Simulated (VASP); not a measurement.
Input of a VASP 6.6.1 run:

File INCAR:

```
SYSTEM = Sc6Cu5Si6
PREC = Accurate
ENCUT = 520
EDIFF = 1E-6
ISMEAR = -1
SIGMA = 0.05
LREAL = .FALSE.
LASPH = .TRUE.
NELM = 120
ALGO = Normal
ISIF = 2
LWAVE = .FALSE.
LCHARG = .FALSE.
GGA = PE
IVDW = 12
NELECT = 146.0
NBANDS = 86
GGA_COMPAT = .FALSE.
```

Contents of KPOINTS:

```
Automatic mesh
0
G
  2 2 1
  0 0 0
```

File POSCAR:

```
Sc6Cu5Si6
1.0
    6.5107460000      0.0000000000      0.0000000000
   -3.2553730000      5.6384710000      0.0000000000
    0.0000000000      0.0000000000      8.0429860000
Sc Si Cu
6 6 5
Direct
    0.5388125979      0.6653222124      0.1429071243
    0.5824696052      0.2219750709      0.1303868986
    0.0733361883      0.7265444834      0.1536742697
    0.5444796228      0.6990192909      0.7114148899
    0.6043154555      0.2148277432      0.7018786306
    0.0486192286      0.7142184468      0.6893459718
    0.7036978477      0.5356061954     -0.0795351378
    0.4169733456      0.9004214086     -0.0827553349
    0.0998383291      0.2103052406      0.1539975328
    0.7089891853      0.5358367543      0.4094623564
    0.3859897479      0.8495742906      0.4404956070
    0.0900483620      0.1937049956      0.6961593617
    0.0773329939      0.4499624100     -0.0964567140
    0.9251797756      0.9830856628     -0.0911974732
    0.1345398786      0.4363416962      0.4339184477
    0.1902388457      0.0529576192      0.4400107124
    0.7811612806      1.0139982985      0.3728963348
```

Potentials or basis: VASP PAW PBE potentials, release 64 (Sc_sv, Si, Cu).

Run with:

```bash
$ cat potpaw_PBE.64/Sc_sv/POTCAR potpaw_PBE.64/Si/POTCAR potpaw_PBE.64/Cu/POTCAR > POTCAR
$ mpirun -np 1 vasp_std > vasp.out
```

Problem. Estimate the largest force.

Solution. 3.008 eV/Å.

Problem. What does it give for the dispersion energy per atom?

Solution. -0.433 eV.

Forces on the atoms (eV/Å):
```
Sc  -1.433  0.674  1.740
Sc   0.433 -0.806  2.866
Sc  -0.383  0.285  1.026
Sc  -0.073 -0.848 -2.881
Sc  -0.245  0.065 -2.397
Sc   0.017  0.991 -1.409
Si   1.993  0.619 -0.611
Si  -0.808 -1.562  0.879
Si  -0.160 -0.056  0.793
Si   0.422  0.232  0.725
Si   0.374 -0.047 -0.901
Si   0.379  1.103 -2.634
Cu   0.331 -0.437  0.913
Cu  -0.780 -1.001  1.726
Cu  -0.324 -0.378 -0.144
Cu  -0.631  1.030 -0.348
Cu   0.888  0.135  0.654
```

Caveat: the k points lie up to 0.78 Å⁻¹ apart; the cell carries a net charge on a neutralising background, which shifts energy and pressure; the atoms stand as in a frame of molecular dynamics.

Run time: the PBE+D3(BJ) single point behind this (17 atoms in its input) needed 6.7 min (wall time) on one MPI rank of Intel Xeon 8259CL. The host was shared, so the time is rough.
